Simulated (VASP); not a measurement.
# BaZrO3 in VASP: notebook, part 2 of 2

VASP 6.6.1. Earlier steps stand in the parts before.

## Step 3: Single point, PBE

The input, INCAR:

```
SYSTEM = BaZrO3
  PREC = Accurate
  ENCUT = 520
  EDIFF = 1E-6
  ISMEAR = 0
  SIGMA = 0.02
  LREAL = .FALSE.
  LASPH = .TRUE.
  NELM = 60
  ALGO = Normal
  ISIF = 2
  LWAVE = .FALSE.
  LCHARG = .TRUE.
  GGA = PE
  LELF = .TRUE.
  LVHAR = .TRUE.
  NBANDS = 28
```

The input, KPOINTS:

```
regular mesh
0
G
  6 6 6
  0 0 0
```

The input, POSCAR:

```
BaZrO3
1.0
    4.2269242802      0.0000000000      0.0000000000
    0.0000000000      4.2269242802      0.0000000000
    0.0000000000      0.0000000000      4.2269242802
Ba Zr O
1 1 3
Direct
    0.0000000000      0.0000000000      0.0000000000
    0.5000000000      0.5000000000      0.5000000000
    0.0000000000      0.5000000000      0.5000000000
    0.5000000000      0.0000000000      0.5000000000
    0.5000000000      0.5000000000      0.0000000000
```

Potentials or basis: VASP PAW PBE potentials, release 64 (Ba_sv, Zr_sv, O).

Launch:

```
cat potpaw_PBE.64/Ba_sv/POTCAR potpaw_PBE.64/Zr_sv/POTCAR potpaw_PBE.64/O/POTCAR > POTCAR
mpirun -np 1 vasp_std > vasp.out
```

OUTCAR:

```text
SYSTEM = BaZrO3
   PREC = Accurate
   ENCUT = 520
   EDIFF = 1E-6
   ISMEAR = 0
   LREAL = .FALSE.
   LASPH = .TRUE.
   NELM = 60
   ISIF = 2
   GGA = PE

 ion  position               nearest neighbor table
   1  0.000  0.000  0.000-   3 2.99   4 2.99   5 2.99   3 2.99   4 2.99   3 2.99   5 2.99   3 2.99
                             4 2.99   5 2.99   4 2.99   5 2.99   2 3.66   2 3.66   2 3.66   2 3.66
   2  0.500  0.500  0.500-   3 2.11   4 2.11   5 2.11   5 2.11   4 2.11   3 2.11   1 3.66   1 3.66
                             1 3.66   1 3.66   1 3.66   1 3.66   1 3.66   1 3.66
   3  0.000  0.500  0.500-   2 2.11   2 2.11   1 2.99   1 2.99   1 2.99   1 2.99
   4  0.500  0.000  0.500-   2 2.11   2 2.11   1 2.99   1 2.99   1 2.99   1 2.99
   5  0.500  0.500  0.000-   2 2.11   2 2.11   1 2.99   1 2.99   1 2.99   1 2.99

  LATTYP: Found a simple cubic cell.
 ALAT       =     4.2269242802

  Lattice vectors:

 A1 = (   4.2269242802,   0.0000000000,   0.0000000000)
 A2 = (   0.0000000000,   4.2269242802,   0.0000000000)
 A3 = (   0.0000000000,   0.0000000000,   4.2269242802)

Analysis of symmetry for initial positions (statically):
=====================================================================
[... 177 lines left out ...]
 cond. band min:       6.7428735064   @ k =   0.0000   0.0000   0.0000
 fundamental gap:      3.1327546112
 Fermi energy:         3.8043984141

 k-point     1 :       0.0000    0.0000    0.0000
  band No.  band energies     occupation
      1     -43.5676      2.00000
      2     -21.7849      2.00000
      3     -21.6950      2.00000
      4     -21.6950      2.00000
      5     -21.6950      2.00000
      6     -12.7172      2.00000
[... 609 lines left out ...]
     27      12.5877      0.00000
     28      12.5877      0.00000

------------------------ aborting loop because EDIFF is reached ----------------------------------------

  FORCE on cell =-STRESS in cart. coord.  units (eV):
  Direction    XX          YY          ZZ          XY          YZ          ZX
  --------------------------------------------------------------------------------------
  -------------------------------------------------------------------------------------
  Total        0.4574666      0.4574666      0.4574666      0.0000000      0.0000000      0.0000000
  in kB        9.7050238      9.7050238      9.7050238      0.0000000      0.0000000      0.0000000
  external PRESSURE =       9.7050238 kB  Pullay stress =       0.0000000 kB

 VOLUME and BASIS-vectors are now :
 -----------------------------------------------------------------------------
  energy-cutoff  :      520.00
  volume of cell :       75.52
      direct lattice vectors                 reciprocal lattice vectors
     4.226924280  0.000000000  0.000000000     0.236578641  0.000000000  0.000000000
     0.000000000  4.226924280  0.000000000     0.000000000  0.236578641  0.000000000
     0.000000000  0.000000000  4.226924280     0.000000000  0.000000000  0.236578641

 POSITION                                       TOTAL-FORCE (eV/Angst)
 -----------------------------------------------------------------------------------
      0.00000      0.00000      0.00000         0.000000      0.000000      0.000000
      2.11346      2.11346      2.11346         0.000000      0.000000      0.000000
      0.00000      2.11346      2.11346         0.000000      0.000000      0.000000
      2.11346      0.00000      2.11346         0.000000      0.000000      0.000000
      2.11346      2.11346      0.00000         0.000000      0.000000      0.000000
 -----------------------------------------------------------------------------------
    total drift:                                0.000000     -0.000000     -0.000000

  FREE ENERGIE OF THE ION-ELECTRON SYSTEM (eV)
  ---------------------------------------------------
  free  energy   TOTEN  =       -41.7233702445 eV

  energy  without entropy=      -41.7233702445  energy(sigma->0) =      -41.72337024
```

OSZICAR:

```text
N       E                     dE             d eps       ncg     rms          rms(c)
DAV:   1     0.310501190314E+03    0.31050E+03   -0.21915E+04  1120   0.140E+03
DAV:   2    -0.283354185489E+02   -0.33884E+03   -0.32638E+03  1432   0.350E+02
DAV:   3    -0.487630989624E+02   -0.20428E+02   -0.20350E+02  1724   0.810E+01
DAV:   4    -0.493574257985E+02   -0.59433E+00   -0.59348E+00  1520   0.110E+01
DAV:   5    -0.493695193181E+02   -0.12094E-01   -0.12092E-01  1576   0.121E+00    0.275E+01
DAV:   6    -0.418462949687E+02    0.75232E+01   -0.38763E+01  1332   0.380E+01    0.121E+01
DAV:   7    -0.417405232847E+02    0.10577E+00   -0.28126E+00  1572   0.916E+00    0.737E+00
DAV:   8    -0.417261443103E+02    0.14379E-01   -0.37658E-01  1352   0.439E+00    0.722E-01
DAV:   9    -0.417219424149E+02    0.42019E-02   -0.63918E-02  1524   0.138E+00    0.534E-01
DAV:  10    -0.417237641559E+02   -0.18217E-02   -0.17209E-02  1540   0.105E+00    0.264E-01
DAV:  11    -0.417233062613E+02    0.45789E-03   -0.22251E-03  1384   0.376E-01    0.406E-02
DAV:  12    -0.417233740248E+02   -0.67763E-04   -0.20234E-04  1324   0.962E-02    0.457E-02
DAV:  13    -0.417233697119E+02    0.43128E-05   -0.39263E-05  1628   0.424E-02    0.686E-03
DAV:  14    -0.417233702445E+02   -0.53255E-06   -0.51285E-06  1324   0.169E-02
   1 F= -.41723370E+02 E0= -.41723370E+02  d E =-.163877E-44
```

Wall time 22 s (1 thread of AMD EPYC 9R45 (Zen 5), shared host); peak memory 0.17 GiB.

Results:

| Item | Value |
| --- | --- |
| Free energy | -41.7234 eV |
| Pressure | 1.0 GPa |
| Band gap on the k mesh | 3.13 eV, indirect (least direct gap 3.38 eV) |

Caveat: spin-orbit coupling is left out, which moves the levels of the heavy elements. Expect the measured gap to be larger: semilocal functionals such as PBE lack the derivative discontinuity.

## Step 4: Single point, PBE

The input, INCAR:

```
PREC = Accurate
ENCUT = 520
EDIFF = 1E-6
ISMEAR = 0
SIGMA = 0.02
LREAL = F
LASPH = T
NELM = 60
ALGO = Normal
ISIF = 2
LWAVE = F
LCHARG = F
GGA = PE
NBANDS = 28
```

The input, KPOINTS:

```
Automatic mesh
0
Gamma
  6 6 6
```

POSCAR is that of step 3.

Launch:

```
cat potpaw_PBE.64/Ba_sv/POTCAR potpaw_PBE.64/Zr_sv/POTCAR potpaw_PBE.64/O/POTCAR > POTCAR
mpirun -np 1 vasp_std > vasp.out
```

It took 21 s on 1 thread of AMD EPYC 9R45 (Zen 5), shared host; peak memory 0.17 GiB.

It converged, with:

* Free energy: -41.7234 eV
* Pressure: 1.0 GPa
* Band gap on the k mesh: 3.13 eV, indirect (least direct gap 3.38 eV)

Levels at points of the mesh, in eV from the valence-band top:
```tsv
k point	band 18	band 19	band 20	band 21	band 22	band 23
(0.00, 0.00, 0.00)	-0.25	-0.25	-0.25	3.13	3.13	3.13
(0.50, 0.00, 0.00)	-1.61	-0.49	-0.49	3.55	5.54	5.54
(0.50, 0.50, 0.00)	-0.93	-0.85	-0.07	5.52	5.52	6.31
(0.50, 0.50, 0.50)	0.00	0.00	0.00	5.88	5.88	5.88
```

Caveat: spin-orbit coupling is left out, which moves the levels of the heavy elements. A k mesh can miss the band edges.

## Step 5: Single point, r2SCAN

POSCAR is that of step 4.

The input, INCAR.step1:

```
SYSTEM = BaZrO3
PREC = Accurate ; ENCUT = 520
ISMEAR = 0 ; SIGMA = 0.02
LREAL = .False. ; LASPH = .True.
NELM = 80 ; NBANDS = 28
GGA = PE ; ALGO = Normal
EDIFF = 1E-4 ; LWAVE = .True.
LCHARG = .False.
```

The input, INCAR.step2:

```
SYSTEM = BaZrO3
PREC = Accurate ; ENCUT = 520
EDIFF = 1E-6 ; ISMEAR = 0
SIGMA = 0.02 ; LREAL = .False.
LASPH = .True. ; NELM = 80
ALGO = Normal ; ISIF = 2
LWAVE = .False. ; LCHARG = .False.
METAGGA = R2SCAN ; LMIXTAU = .True.
NBANDS = 28 ; ISTART = 1
```

The input, KPOINTS:

```
Automatic mesh
0
Gamma
  6 6 6
  0 0 0
```

Launch:

```
cat potpaw_PBE.64/Ba_sv/POTCAR potpaw_PBE.64/Zr_sv/POTCAR potpaw_PBE.64/O/POTCAR > POTCAR
cp INCAR.step1 INCAR
mpirun -np 1 vasp_std > vasp.out
cp INCAR.step2 INCAR
mpirun -np 1 vasp_std > vasp.out
```

Run time: 80 s. Hardware: 1 thread of AMD EPYC 9R45 (Zen 5), shared host; peak memory 0.18 GiB.

Results (log left out):

```
Free energy            : -85.1049 eV
Pressure               : -1.5 GPa
Band gap on the k mesh : 3.64 eV, indirect (least direct gap 3.91 eV)
```

Levels at points of the mesh, in eV from the valence-band top:
```tsv
k point	band 18	band 19	band 20	band 21	band 22	band 23
(0.00, 0.00, 0.00)	-0.27	-0.27	-0.27	3.64	3.64	3.64
(0.50, 0.00, 0.00)	-1.62	-0.52	-0.52	4.06	6.05	6.05
(0.50, 0.50, 0.00)	-0.95	-0.88	-0.07	6.02	6.02	6.83
(0.50, 0.50, 0.50)	0.00	0.00	0.00	6.52	6.52	6.52
```

Caveat: the PAW data sets were made with another functional, which shifts forces and pressure a little; spin-orbit coupling is left out, which moves the levels of the heavy elements. A k mesh can miss the band edges.

## Step 6: Single point, PBE

The input, INCAR:

```
SYSTEM = BaZrO3
PREC = Accurate
ENCUT = 520
EDIFF = 1E-6
ISMEAR = 0
SIGMA = 0.1
LREAL = .FALSE.
LASPH = .TRUE.
NELM = 80
ALGO = Normal
ISIF = 2
LWAVE = .FALSE.
LCHARG = .FALSE.
GGA = PE
NBANDS = 51
```

The input, KPOINTS:

```
regular mesh
0
G
  4 4 2
  0 0 0
```

The input, POSCAR:

```
BaZrO3
1.0
    0.0000000000      4.2269242802      0.0000000000
    0.0000000000      0.0000000000      4.2269242802
    8.4538485604      0.0000000000      0.0000000000
Ba Zr O
2 2 6
Direct
    0.0000000000      0.0000000000      0.0000000000
    0.0000000000      0.0000000000      0.5000000000
    0.5000000000      0.5000000000      0.2500000000
    0.5000000000      0.5000000000      0.7500000000
    0.5000000000      0.5000000000      0.0000000000
    0.5000000000      0.5000000000      0.5000000000
    0.0000000000      0.5000000000      0.2500000000
    0.0000000000      0.5000000000      0.7500000000
    0.5000000000      0.0000000000      0.2500000000
    0.5000000000      0.0000000000      0.7500000000
```

Potentials or basis: VASP PAW PBE potentials, release 64 (Ba_sv, Zr_sv, O).

Launch:

```
cat potpaw_PBE.64/Ba_sv/POTCAR potpaw_PBE.64/Zr_sv/POTCAR potpaw_PBE.64/O/POTCAR > POTCAR
mpirun -np 1 vasp_std > vasp.out
```

Run time: 54 s. Hardware: 1 thread of AMD EPYC 9R45 (Zen 5), shared host; peak memory 0.25 GiB.

Results (log left out):

| Item | Value |
| --- | --- |
| Free energy | -83.4273 eV |
| Pressure | 1.0 GPa |
| Band gap on the k mesh | 3.13 eV |

Levels at points of the mesh, in eV from the valence-band top:
```tsv
k point	band 36	band 37	band 38	band 39	band 40	band 41	band 42	band 43	band 44	band 45
(0.00, 0.00, 0.00)	-0.49	-0.49	-0.25	-0.25	-0.25	3.13	3.13	3.13	3.55	4.62
(0.50, 0.00, 0.00)	-0.93	-0.85	-0.49	-0.49	-0.07	3.55	5.51	5.51	5.54	5.54
(0.50, 0.50, 0.00)	-0.85	-0.07	0.00	0.00	0.00	5.51	5.51	5.88	5.88	5.88
(0.00, 0.00, 0.50)	-1.27	-0.40	-0.40	-0.40	-0.40	3.32	3.32	4.28	4.28	4.28
(0.50, 0.00, 0.50)	-1.09	-0.73	-0.73	-0.45	-0.45	4.55	4.55	5.51	5.51	5.73
(0.50, 0.50, 0.50)	-0.48	-0.48	-0.48	-0.04	-0.04	5.84	5.84	5.84	5.84	6.16
```

Caveat: spin-orbit coupling is left out, which moves the levels of the heavy elements. A k mesh can miss the band edges.

## Step 7: Overview

```csv
level,cell,k mesh,smearing,gap on the mesh (eV),pressure (GPa)
PBE,"a = 4.226, b = 4.226, c = 4.229 Å, 5 atoms",4 × 4 × 4,gaussian 0.1 eV,3.12,1.0
PBE,"a = 4.227 Å, 5 atoms",6 × 6 × 6,gaussian 0.02 eV,3.13,1.0
r2SCAN,"a = 4.227 Å, 5 atoms",6 × 6 × 6,gaussian 0.02 eV,3.64,-1.5
PBE,"a = 4.227, b = 4.227, c = 8.454 Å, 10 atoms",4 × 4 × 2,gaussian 0.1 eV,3.13,1.0
```

Alike in all rows: task single point; potentials or basis VASP PAW PBE potentials, release 64 (Ba_sv, Zr_sv, O); no spin polarisation; cutoff (eV) 520.

Caveats: spin-orbit coupling is left out, which moves the levels of the heavy elements; the PAW data sets were made with another functional, which shifts forces and pressure a little (some runs).

Total energies depend on the potentials used, so only differences within one code and one set of settings carry meaning.
